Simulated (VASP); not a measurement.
# MoSeS in VASP: a series of runs, part 2 of 2

VASP 6.6.1.

### Step 4. Single point, PBE

This run uses another cell than the first one.

The input, INCAR:

```
SYSTEM = MoSeS
PREC = Accurate ; ENCUT = 400
EDIFF = 1E-6 ; ISMEAR = 0
SIGMA = 0.02 ; LREAL = .False.
LASPH = .True. ; NELM = 120
ALGO = Normal ; ISIF = 2
LWAVE = .False. ; LCHARG = .False.
LDIPOL = .True. ; IDIPOL = 3
DIPOL = 0.5 0.5 0.501 ; GGA = PE
NBANDS = 20 ; GGA_COMPAT = .False.
NELMDL = -8
```

The input, KPOINTS:

```
Automatic mesh
0
Gamma
  12 12 1
  0 0 0
```

The input, POSCAR:

```
MoSeS
1.0
    3.2512252150      0.0000000000      0.0000000000
   -1.6256126070      2.8156436300      0.0000000000
    0.0000000000      0.0000000000     26.4637467560
Mo Se S
1 1 1
Direct
    0.0000000000      0.0000000000      0.5033200088
    0.3333333333      0.6666666667      0.4389377210
    0.3333333333      0.6666666667      0.5610622790
```

Potentials or basis: VASP PAW PBE potentials, release 64 (Mo_sv, Se, S).

Launch:

```bash
> cat potpaw_PBE.64/Mo_sv/POTCAR potpaw_PBE.64/Se/POTCAR potpaw_PBE.64/S/POTCAR > POTCAR
> mpirun -np 1 vasp_std > vasp.out
```

OUTCAR:

```text
SYSTEM = MoSeS
   PREC = Accurate
   ENCUT = 400
   EDIFF = 1E-6
   ISMEAR = 0
   LREAL = .False.
   LASPH = .True.
   NELM = 120
   ISIF = 2
   GGA = PE
   NELMDL = -8

 ion  position               nearest neighbor table
   1  0.000  0.000  0.503-   3 2.42   3 2.42   3 2.42   2 2.54   2 2.54   2 2.54
   2  0.333  0.667  0.439-   1 2.54   1 2.54   1 2.54
   3  0.333  0.667  0.561-   1 2.42   1 2.42   1 2.42

  LATTYP: Found a hexagonal cell.
 ALAT       =     3.2512252150
 C/A-ratio  =     8.1396227594

  Lattice vectors:

 A1 = (   3.2512252150,   0.0000000000,   0.0000000000)
 A2 = (  -1.6256126070,   2.8156436300,   0.0000000000)
 A3 = (   0.0000000000,   0.0000000000,  26.4637467560)

Analysis of symmetry for initial positions (statically):
=====================================================================
 Subroutine PRICEL returns:
 Original cell was already a primitive cell.

 Routine SETGRP: Setting up the symmetry group for a
 hexagonal supercell.

 Subroutine GETGRP returns: Found  6 space group operations
 (whereof  6 operations were pure point group operations)
 out of a pool of 24 trial point group operations.

The static configuration has the point symmetry C_3v.

Analysis of symmetry for dynamics (positions and initial velocities):
=====================================================================
 Subroutine PRICEL returns:
 Original cell was already a primitive cell.

 Routine SETGRP: Setting up the symmetry group for a
 hexagonal supercell.

 Subroutine GETGRP returns: Found  6 space group operations
 (whereof  6 operations were pure point group operations)
 out of a pool of 24 trial point group operations.

The dynamic configuration has the point symmetry C_3v.

 Subroutine INISYM returns: Found  6 space group operations
 (whereof  6 operations are pure point group operations),
 and found     1 'primitive' translations

[... 114 lines left out ...]
   LORBIT       =      0    0 simple, 1 ext, 2 COOP (PROOUT), +10 PAW based schemes
   GGA     = PE    functional components
   LHFCALC =     F    Hartree Fock is set to
   AEXX    =    0.0000 exact exchange contribution
   IVDW    =     0    specifies the selected vdW correction
   LEPSILON=     F    determine dielectric tensor
   LRPA    =     F    only Hartree local field effects (RPA)
 non-spin polarized calculation
 Gauss-broadening in eV      SIGMA  =   0.02
  energy-cutoff  :      400.00
  volume of cell :      242.26
 maximum number of plane-waves:      4435
 NGX is ok and might be reduce to    24
   NGX = 11   NGY = 11   NGZ = 87

 dipolmoment           0.000000      0.000000     -0.000019 electrons x Angstroem

 number of electron      25.9999999 magnetization

 dipolmoment           0.000000      0.000000      0.036897 electrons x Angstroem

 Free energy of the ion-electron system (eV)
  ---------------------------------------------------
  ext. energy  EPLUGINS =         0.00000000
  ---------------------------------------------------
  free energy    TOTEN  =       -20.89050230 eV

  energy without entropy =      -20.89050230  energy(sigma->0) =      -20.89050230

 E-fermi :  -2.7206     XC(G=0):  -2.9617

 val. band max:       -2.8037282688   @ k =   0.0000   0.0000   0.0000
 cond. band min:      -1.2415058402   @ k =   0.3333   0.3333   0.0000
 fundamental gap:      1.5622224285
 Fermi energy:        -2.7206324523

 k-point     1 :       0.0000    0.0000    0.0000
  band No.  band energies     occupation
      1     -63.6283      2.00000
      2     -37.7743      2.00000
      3     -37.5913      2.00000
      4     -37.5913      2.00000
      5     -16.9805      2.00000
      6     -15.6870      2.00000
[... 426 lines left out ...]
     19       4.3570      0.00000
     20       6.5755      0.00000

------------------------ aborting loop because EDIFF is reached ----------------------------------------

 vacuum level on the upper side and lower side of the slab       (xc-potential included)         0.349        -0.364

  FORCE on cell =-STRESS in cart. coord.  units (eV):
  Direction    XX          YY          ZZ          XY          YZ          ZX
  --------------------------------------------------------------------------------------
  -------------------------------------------------------------------------------------
  Total       -0.0738003     -0.0738003     -0.0642469     -0.0000000     -0.0000000      0.0000000
  in kB       -0.4880816     -0.4880816     -0.4249000     -0.0000000     -0.0000000      0.0000000
  external PRESSURE =      -0.4670211 kB  Pullay stress =       0.0000000 kB

 VOLUME and BASIS-vectors are now :
 -----------------------------------------------------------------------------
  energy-cutoff  :      400.00
  volume of cell :      242.26
      direct lattice vectors                 reciprocal lattice vectors
     3.251225215  0.000000000  0.000000000     0.307576355  0.177579291  0.000000000
    -1.625612607  2.815643630  0.000000000     0.000000000  0.355158582  0.000000000
     0.000000000  0.000000000 26.463746756     0.000000000  0.000000000  0.037787544

 POSITION                                       TOTAL-FORCE (eV/Angst)
 -----------------------------------------------------------------------------------
      0.00000      0.00000     13.31973         0.000000      0.000000      0.043494
      0.00000      1.87710     11.61594         0.000000     -0.000000     -0.038440
      0.00000      1.87710     14.84781        -0.000000      0.000000     -0.005054
 -----------------------------------------------------------------------------------
    total drift:                                0.000000     -0.000000      0.000581

  FREE ENERGIE OF THE ION-ELECTRON SYSTEM (eV)
  ---------------------------------------------------
  free  energy   TOTEN  =       -20.8905022968 eV

  energy  without entropy=      -20.8905022968  energy(sigma->0) =      -20.89050230

 vacuum level on the upper side and lower side of the slab         3.191         2.461
```

OSZICAR:

```text
N       E                     dE             d eps       ncg     rms          rms(c)
DAV:   1     0.127089844884E+03    0.12709E+03   -0.11779E+04  1056   0.806E+02
DAV:   2    -0.116267795911E+02   -0.13872E+03   -0.13489E+03  1064   0.192E+02
DAV:   3    -0.220676779299E+02   -0.10441E+02   -0.10378E+02  1048   0.480E+01
[... 18 lines left out ...]
DAV:  22    -0.208904751883E+02   -0.40895E-04   -0.24340E-06   780   0.507E-03    0.192E-03
DAV:  23    -0.208904864557E+02   -0.11267E-04   -0.18856E-07   768   0.157E-03    0.182E-03
DAV:  24    -0.208904989131E+02   -0.12457E-04   -0.50606E-07   680   0.234E-03    0.763E-04
DAV:  25    -0.208905016963E+02   -0.27832E-05   -0.69632E-08   684   0.839E-04    0.435E-04
DAV:  26    -0.208905022968E+02   -0.60053E-06   -0.61335E-09   552   0.389E-04
   1 F= -.20890502E+02 E0= -.20890502E+02  d E =-.286826E-11
```

Wall time 78 s (1 thread of Intel Xeon Platinum 8488C (Sapphire Rapids), shared host); peak memory 0.31 GiB.

What came out:

- Free energy: -20.8905 eV
- Largest force: 0.043 eV/Å
- Band gap on the k mesh: 1.56 eV (least direct gap 1.57 eV)

Forces in eV/Å, atoms in the order of the input:
```
Mo   0.000  0.000  0.043
Se   0.000  0.000 -0.038
S    0.000  0.000 -0.005
```

### Step 5. Single point, LDA

This run uses another cell than the first one.

The input, INCAR:

```
PREC     = Accurate       # precision mode
ENCUT    = 400            # plane-wave cutoff, eV
EDIFF    = 1E-6           # SCF threshold, eV
ISMEAR   = 0              # smearing method
SIGMA    = 0.02           # smearing width, eV
LREAL    = False          # projectors in reciprocal space
LASPH    = True           # aspherical terms in the spheres
NELM     = 120            # most SCF steps
ALGO     = Normal         # electronic algorithm
ISIF     = 2              # what is computed and relaxed
LWAVE    = False          # write WAVECAR
LCHARG   = False          # write CHGCAR
LDIPOL   = True         
IDIPOL   = 3            
DIPOL    = 0.5 0.5 0.501
GGA      = CA             # functional
NBANDS   = 20             # bands
GGA_COMPAT= False        
NELMDL   = -8
```

The input, KPOINTS:

```
Automatic mesh
0
Gamma
  12 12 1
```

POSCAR is that of step 4.

Potentials or basis: VASP PAW LDA potentials, release 64 (Mo_sv, Se, S).

Launch:

```bash
> cat potpaw_LDA.64/Mo_sv/POTCAR potpaw_LDA.64/Se/POTCAR potpaw_LDA.64/S/POTCAR > POTCAR
> mpirun -np 1 vasp_std > vasp.out
```

Run time: 74 s. Hardware: 1 thread of Intel Xeon Platinum 8488C (Sapphire Rapids), shared host; peak memory 0.27 GiB.

It converged, with:

| Quantity | Value |
| --- | --- |
| Free energy | -23.3542 eV |
| Largest force | 0.589 eV/Å |
| Band gap on the k mesh | 1.55 eV (least direct gap 1.57 eV) |

Forces in eV/Å, atoms in the order of the input:
```
Mo   0.000  0.000  0.007
Se   0.000  0.000  0.582
S    0.000  0.000 -0.589
```

Levels at points of the mesh, in eV from the valence-band top:
```csv
k point,band 10,band 11,band 12,band 13,band 14,band 15,band 16,band 17
"(0.00, 0.00, 0.00)",-1.88,-1.19,-1.19,0.00,2.81,2.81,3.13,3.13
"(0.50, 0.00, 0.00)",-2.95,-1.83,-0.73,-0.60,2.07,2.49,3.64,4.18
```

### Step 6. Summary

| level | potentials or basis | cell | smearing | gap on the mesh (eV) | largest force (eV/Å) |
| --- | --- | --- | --- | --- | --- |
| PBE | VASP PAW PBE potentials, release 64 (Mo_sv, Se, S) | a = 3.217, b = 3.217, c = 26.486 Å, angles 90.0, 90.0, 120.0°, 3 atoms, atomic positions A | gaussian 0.02 eV | 1.67 | 0.15 |
| PBE | VASP PAW PBE potentials, release 64 (Mo_sv, Se, S) | a = 3.253, b = 3.253, c = 26.413 Å, angles 90.0, 90.0, 120.0°, 3 atoms, atomic positions B | gaussian 0.05 eV | 1.49 | 0.27 |
| PBE | VASP PAW PBE potentials, release 64 (Mo_sv, Se, S) | a = 3.251, b = 3.251, c = 26.464 Å, angles 90.0, 90.0, 120.0°, 3 atoms, atomic positions A | gaussian 0.02 eV | 1.56 | 0.04 |
| LDA | VASP PAW LDA potentials, release 64 (Mo_sv, Se, S) | a = 3.251, b = 3.251, c = 26.464 Å, angles 90.0, 90.0, 120.0°, 3 atoms, atomic positions A | gaussian 0.02 eV | 1.55 | 0.59 |

Alike in all rows: task single point; no spin polarisation; k mesh 12 × 12 × 1; cutoff (eV) 400.

Total energies depend on the potentials used, so only differences within one code and one set of settings carry meaning.
